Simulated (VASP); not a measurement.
# ZnCu2 (P-3m1) in VASP: notebook, part 2 of 2

VASP 6.6.1.

**4. Single point, PBEsol**

This run uses another cell than the first one, of 12.13 Å³/atom.

Input file INCAR:

```
SYSTEM = ZnCu2
ALGO = Normal
EDIFF = 1E-6
ENCUT = 600
GGA = PS
GGA_COMPAT = .False.
ISIF = 2
ISMEAR = 1
LASPH = .True.
LCHARG = .True.
LELF = .True.
LREAL = .False.
LVHAR = .True.
LWAVE = .False.
NBANDS = 24
NELM = 120
PREC = Accurate
SIGMA = 0.05
```

Input file KPOINTS:

```
k-points
0
Gamma
  7 7 3
  0 0 0
```

Input file POSCAR:

```
ZnCu2
1.0
    2.5838260000      0.0000000000      0.0000000000
   -1.2919130000      2.2376590000      0.0000000000
    0.0000000000      0.0000000000      6.2933740000
Zn Cu
1 2
Direct
    0.0000000000      0.0000000000      0.0000000000
    0.3333333333      0.6666666667      0.6621410000
    0.6666666667      0.3333333333      0.3378590000
```

Potentials or basis: VASP PAW PBE potentials, release 64 (Zn, Cu).

The run is started by

```sh
$ cat potpaw_PBE.64/Zn/POTCAR potpaw_PBE.64/Cu/POTCAR > POTCAR
$ mpirun -np 1 vasp_std > vasp.out
```

OUTCAR:

```text
SYSTEM = ZnCu2
   EDIFF = 1E-6
   ENCUT = 600
   GGA = PS
   ISIF = 2
   ISMEAR = 1
   LASPH = .True.
   LREAL = .False.
   NELM = 120
   PREC = Accurate

 ion  position               nearest neighbor table
   1  0.000  0.000  0.000-   2 2.60   3 2.60   3 2.60   2 2.60   3 2.60   2 2.60
   2  0.333  0.667  0.662-   3 2.53   3 2.53   3 2.53   1 2.60   1 2.60   1 2.60
   3  0.667  0.333  0.338-   2 2.53   2 2.53   2 2.53   1 2.60   1 2.60   1 2.60

  LATTYP: Found a hexagonal cell.
 ALAT       =     2.5838260000
 C/A-ratio  =     2.4356802664

  Lattice vectors:

 A1 = (   2.5838260000,   0.0000000000,   0.0000000000)
 A2 = (  -1.2919130000,   2.2376590000,   0.0000000000)
 A3 = (   0.0000000000,   0.0000000000,   6.2933740000)

Analysis of symmetry for initial positions (statically):
=====================================================================
 Subroutine PRICEL returns:
 Original cell was already a primitive cell.

 Routine SETGRP: Setting up the symmetry group for a
 hexagonal supercell.

 Subroutine GETGRP returns: Found 12 space group operations
 (whereof 12 operations were pure point group operations)
 out of a pool of 24 trial point group operations.

The static configuration has the point symmetry D_3d.

Analysis of symmetry for dynamics (positions and initial velocities):
=====================================================================
 Subroutine PRICEL returns:
 Original cell was already a primitive cell.

 Routine SETGRP: Setting up the symmetry group for a
 hexagonal supercell.

 Subroutine GETGRP returns: Found 12 space group operations
 (whereof 12 operations were pure point group operations)
 out of a pool of 24 trial point group operations.

[... 110 lines left out ...]
   EMIN   =  10.00;   EMAX   =-10.00  energy-range for DOS
   EFERMI =   0.00;   METHOD = LEGACY
   ISMEAR =     1;   SIGMA  =   0.05  broadening in eV -4-tet -1-fermi 0-gaus
   EFERMI_NEDOS =   21; number of points for ismear=-14 and -15
   IALGO  =     38    algorithm
   IMIX   =      4    mixing-type and parameters
     AMIX     =   0.40;   BMIX     =  1.00
     AMIX_MAG =   1.60;   BMIX_MAG =  1.00
  volume/ion in A,a.u.               =      12.13        81.85
  Fermi-wavevector in a.u.,A,eV,Ry     =   1.600495  3.024496 34.852455  2.561583
  Thomas-Fermi vector in A             =   2.697621
   LORBIT       =      0    0 simple, 1 ext, 2 COOP (PROOUT), +10 PAW based schemes
   GGA     = PS    functional components
   LHFCALC =     F    Hartree Fock is set to
   AEXX    =    0.0000 exact exchange contribution
   IVDW    =     0    specifies the selected vdW correction
   LEPSILON=     F    determine dielectric tensor
   LRPA    =     F    only Hartree local field effects (RPA)
 non-spin polarized calculation
 Methfessel and Paxton  Order N= 1 SIGMA  =   0.05
  energy-cutoff  :      600.00
  volume of cell :       36.39
 maximum number of plane-waves:      1228
 NGX is ok and might be reduce to    24

 number of electron      34.0000021 magnetization

 Free energy of the ion-electron system (eV)
  ---------------------------------------------------
  ext. energy  EPLUGINS =         0.00000000
  ---------------------------------------------------
  free energy    TOTEN  =       -10.28323370 eV

  energy without entropy =      -10.28284547  energy(sigma->0) =      -10.28310429

 E-fermi :   6.1182     XC(G=0): -12.8237

 val. band max:        6.1125964551   @ k =   0.4286   0.0000   0.0000
 cond. band min:       6.4230723039   @ k =   0.2857   0.1429   0.0000
 fundamental gap:      0.3104758488
 Fermi energy:         6.1181522372

 k-point     1 :       0.0000    0.0000    0.0000
  band No.  band energies     occupation
      1      -4.2019      2.00000
      2      -2.1414      2.00000
      3      -1.3760      2.00000
      4      -1.3760      2.00000
      5      -0.8251      2.00000
      6      -0.8251      2.00000
[... 529 lines left out ...]
     23      15.9230      0.00000
     24      16.5543      0.00000

------------------------ aborting loop because EDIFF is reached ----------------------------------------

  FORCE on cell =-STRESS in cart. coord.  units (eV):
  Direction    XX          YY          ZZ          XY          YZ          ZX
  --------------------------------------------------------------------------------------
  -------------------------------------------------------------------------------------
  Total        0.1256446      0.1256446     -0.8206133      0.0000000      0.0000000      0.0000000
  in kB        5.5324035      5.5324038    -36.1333644      0.0000000      0.0000000      0.0000000
  external PRESSURE =      -8.3561857 kB  Pullay stress =       0.0000000 kB

 VOLUME and BASIS-vectors are now :
 -----------------------------------------------------------------------------
  energy-cutoff  :      600.00
  volume of cell :       36.39
      direct lattice vectors                 reciprocal lattice vectors
     2.583826000  0.000000000  0.000000000     0.387022965  0.223447809  0.000000000
    -1.291913000  2.237659000  0.000000000     0.000000000  0.446895617  0.000000000
     0.000000000  0.000000000  6.293374000     0.000000000  0.000000000  0.158897278

 POSITION                                       TOTAL-FORCE (eV/Angst)
 -----------------------------------------------------------------------------------
      0.00000      0.00000      0.00000        -0.000000      0.000000      0.000000
     -0.00000      1.49177      4.16710        -0.000000      0.000000     -0.034603
      1.29191      0.74589      2.12627         0.000000     -0.000000      0.034603
 -----------------------------------------------------------------------------------
    total drift:                                0.000000     -0.000000     -0.000000

  FREE ENERGIE OF THE ION-ELECTRON SYSTEM (eV)
  ---------------------------------------------------
  free  energy   TOTEN  =       -10.2832337047 eV

  energy  without entropy=      -10.2828454744  energy(sigma->0) =      -10.28310429
```

stdout:

```text
POSCAR found type information on POSCAR ZnCu
 POSCAR found :  2 types and       3 ions
 scaLAPACK will be used
 -----------------------------------------------------------------------------
|                                                                             |
|                                                                             |
|     You enforced a specific xc type in the INCAR file but a different       |
|     I HOPE YOU KNOW WHAT YOU ARE DOING!                                     |
|                                                                             |
 -----------------------------------------------------------------------------

 LDA part: xc-table for (Slater+PW92), standard interpolation
 POSCAR, INCAR and KPOINTS ok, starting setup
 FFT: planning ... GRIDC
 FFT: planning ... GRID_SOFT
 FFT: planning ... GRID
 WAVECAR not read
 entering main loop
```

It took 28 s on 1 thread of Intel Xeon 8481C, shared host; peak memory 0.18 GiB.

What came out:

```yaml
Free_energy: -10.2832 eV
Pressure: -0.8 GPa
Largest_force: 0.035 eV/Å
Band_gap_on_the_k_mesh: zero (bands 17 and 18 overlap by 4.47 eV)
```

Forces in eV/Å, atoms in the order of the input:
```
Zn   0.000  0.000  0.000
Cu   0.000  0.000 -0.035
Cu   0.000  0.000  0.035
```

Levels at points of the mesh, in eV from the Fermi level:
| k point | band 13 | band 14 | band 15 | band 16 | band 17 | band 18 | band 19 | band 20 | band 21 | band 22 |
| --- | --- | --- | --- | --- | --- | --- | --- | --- | --- | --- |
| (0.00, 0.00, 0.00) | -2.91 | -2.91 | -2.30 | -2.30 | -1.97 | -1.97 | 6.93 | 7.92 | 19.96 | 19.96 |

Caveat: the k points lie up to 0.40 Å⁻¹ apart, too coarse for converged energies and pressures of a metal; the PAW data sets were made with another functional, which shifts forces and pressure a little.

**5. Single point, PBEsol**

This run uses another cell than the first one, of 11.92 Å³/atom.

Input file INCAR:

```
PREC = Accurate
ENCUT = 600
EDIFF = 1E-6
ISMEAR = 1
SIGMA = 0.05
LREAL = F
LASPH = T
NELM = 120
ALGO = Normal
ISIF = 2
LWAVE = F
LCHARG = T
GGA = PS
LELF = T
LVHAR = T
NBANDS = 24
GGA_COMPAT = F
```

Input file KPOINTS:

```
regular mesh
0
Gamma
  7 7 3
```

Input file POSCAR:

```
ZnCu2
1.0
    2.5889536795      0.0000000000      0.0000000000
   -1.2944768397      2.2420997008      0.0000000000
    0.0000000000      0.0000000000      6.1629118920
Zn Cu
1 2
Direct
    0.0000000000      0.0000000000      0.0000000000
    0.3333333333      0.6666666667      0.6623104401
    0.6666666667      0.3333333333      0.3376895599
```

The run is started by

```sh
$ cat potpaw_PBE.64/Zn/POTCAR potpaw_PBE.64/Cu/POTCAR > POTCAR
$ mpirun -np 1 vasp_std > vasp.out
```

Wall time 45 s (1 thread of Intel Xeon 8481C, shared host); peak memory 0.18 GiB.

Results (log left out):

- Free energy: -10.2896 eV
- Pressure: 1.7 GPa
- Largest force: 0.004 eV/Å
- Band gap on the k mesh: zero (bands 17 and 18 overlap by 4.48 eV)

Forces in eV/Å, atoms in the order of the input:
```
Zn   0.000  0.000  0.000
Cu   0.000  0.000  0.004
Cu   0.000  0.000 -0.004
```

Levels at points of the mesh, in eV from the Fermi level:
```tsv
k point	band 15	band 16	band 17	band 18	band 19	band 20
(0.00, 0.00, 0.00)	-2.37	-2.37	-2.03	-2.03	7.51	8.50
```

Caveat: the k points lie up to 0.40 Å⁻¹ apart, too coarse for converged energies and pressures of a metal; the PAW data sets were made with another functional, which shifts forces and pressure a little.

**6. Overview**

| cell | gap on the mesh (eV) | pressure (GPa) | largest force (eV/Å) |
| --- | --- | --- | --- |
| a = 2.593, b = 2.593, c = 6.166 Å, angles 90.0, 90.0, 120.0°, 3 atoms, atomic positions A | none | 1.2 | 0.01 |
| a = 2.584, b = 2.584, c = 6.293 Å, angles 90.0, 90.0, 120.0°, 3 atoms, atomic positions B | none | -0.8 | 0.03 |
| a = 2.589, b = 2.589, c = 6.163 Å, angles 90.0, 90.0, 120.0°, 3 atoms, atomic positions C | none | 1.7 | - |

Alike in all rows: task single point; level PBEsol; potentials or basis VASP PAW PBE potentials, release 64 (Zn, Cu); no spin polarisation; k mesh 7 × 7 × 3; cutoff (eV) 600; smearing methfessel-paxton 0.05 eV.

Caveats: all runs use coarse meshes; the PAW data sets were made with another functional, which shifts forces and pressure a little.

Total energies depend on the potentials used, so only differences within one code and one set of settings carry meaning.

The gap in the log of VASP goes by the Fermi energy; the results here count the filled bands.